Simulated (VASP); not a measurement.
# TiCo3: relaxation of cell and atoms with LDA

TiCo3:

```
Ti Co
1.0
     3.49422    0.00000    0.00000
     0.00000    3.49422    0.00000
     0.00000    0.00000    3.49422
Ti Co
1 3
Direct
  0.00000 0.00000 0.00000
  0.00000 0.50000 0.50000
  0.50000 0.00000 0.50000
  0.50000 0.50000 0.00000
```

```yaml
Program: VASP 6.6.1
Task: relaxation of cell and atoms
Functional: LDA
Potentials_or_basis: VASP PAW LDA potentials, release 64 (Ti_sv, Co)
Cutoff: 600 eV
k_mesh: 12 × 12 × 12
Occupations: fermi-dirac, width 0.15 eV
Spin: no spin polarisation
Target_pressure: 5 GPa
Dipole_correction: no
Further_INCAR_settings: ALGO = Fast; EDIFF = 1e-06; IBRION = 2; EDIFFG = -0.001; NSW = 80; ISIF = 3
```

```
Relaxed volume                                             : 10.45 Å³/atom
Relaxed cell                                               : a = 3.471 Å, b = 3.471 Å, c = 3.471 Å, α = 90.00°, β = 90.00°, γ = 90.00°
Space group after relaxing (to 0.1 Å)                      : Pm-3m (No. 221)
Energy change on relaxing (the run minimises the enthalpy) : +2.9 meV/atom
Ionic steps                                                : 72
Pressure after relaxing                                    : 5.0 GPa
Band gap on the k mesh                                     : zero (an odd number of electrons rules out a gap without spin polarisation)
```

The path:
```
step  energy change (eV)  largest force (eV/Å)  pressure (GPa)  volume (Å³)
   1              0.0000                0.0000           -0.52        42.66
   3              0.0117                0.0000            5.04        41.81
   5              0.0112                0.0000            4.97        41.82
   7              0.0112                0.0000            4.72        41.82
   9              0.0112                0.0000            4.82        41.82
  11              0.0112                0.0000            4.82        41.82
  13              0.0112                0.0000            4.82        41.82
  15              0.0112                0.0000            4.82        41.82
  17              0.0112                0.0000            4.82        41.82
  19              0.0112                0.0000            4.82        41.82
  21              0.0112                0.0000            4.82        41.82
  23              0.0112                0.0000            4.82        41.82
  25              0.0112                0.0000            4.82        41.82
  27              0.0112                0.0000            4.88        41.82
  29              0.0113                0.0000            5.09        41.82
  31              0.0113                0.0000            4.83        41.82
  33              0.0113                0.0000            4.87        41.82
  35              0.0113                0.0000            5.07        41.82
  37              0.0113                0.0000            4.89        41.82
  39              0.0113                0.0000            4.89        41.82
  41              0.0114                0.0000            5.11        41.82
  43              0.0114                0.0000            4.83        41.82
  45              0.0114                0.0000            4.84        41.82
  47              0.0114                0.0000            4.91        41.82
  49              0.0114                0.0000            5.08        41.82
  51              0.0114                0.0000            4.92        41.82
  53              0.0114                0.0000            4.89        41.82
  55              0.0114                0.0000            4.95        41.82
  57              0.0114                0.0000            4.85        41.82
  59              0.0115                0.0000            4.89        41.82
  61              0.0115                0.0000            4.97        41.81
  63              0.0115                0.0000            4.97        41.81
  65              0.0115                0.0000            4.86        41.81
  67              0.0115                0.0000            4.90        41.81
  69              0.0115                0.0000            4.89        41.81
  71              0.0115                0.0000            4.89        41.81
  72              0.0115                0.0000            5.00        41.81
```

Final structure:
```cif
data_structure
_symmetry_space_group_name_H-M 'P 1'
_symmetry_Int_Tables_number 1
_cell_length_a 3.4709
_cell_length_b 3.4709
_cell_length_c 3.4709
_cell_angle_alpha 90.000
_cell_angle_beta 90.000
_cell_angle_gamma 90.000
_cell_volume 41.81
loop_
_atom_site_label
_atom_site_type_symbol
_atom_site_fract_x
_atom_site_fract_y
_atom_site_fract_z
_atom_site_occupancy
Ti1 Ti 0.00000 0.00000 0.00000 1
Co1 Co 0.00000 0.50000 0.50000 1
Co2 Co 0.50000 0.00000 0.50000 1
Co3 Co 0.50000 0.50000 0.00000 1
```

Levels at points of the mesh, in eV from the Fermi level:
```tsv
k point	band 18	band 19	band 20	band 21	band 22	band 23
(0.00, 0.00, 0.00)	0.75	0.75	0.75	2.77	2.77	3.64
(0.50, 0.00, 0.00)	-0.68	-0.60	0.08	0.75	1.24	1.24
(0.50, 0.50, 0.00)	-0.93	-0.93	-0.46	-0.44	1.81	1.81
(0.50, 0.50, 0.50)	0.50	0.50	0.50	1.03	1.03	1.03
```

Wall time 19 min on 1 thread of Intel(R) Xeon(R) Platinum 8488C (Sapphire Rapids), on a shared host, peak memory 0.22 GiB.

Caveat: the cell is relaxed towards a set pressure, so the run minimises the enthalpy, not the energy; the run has no spin polarisation. Zero-point motion and thermal expansion aren't in these numbers.
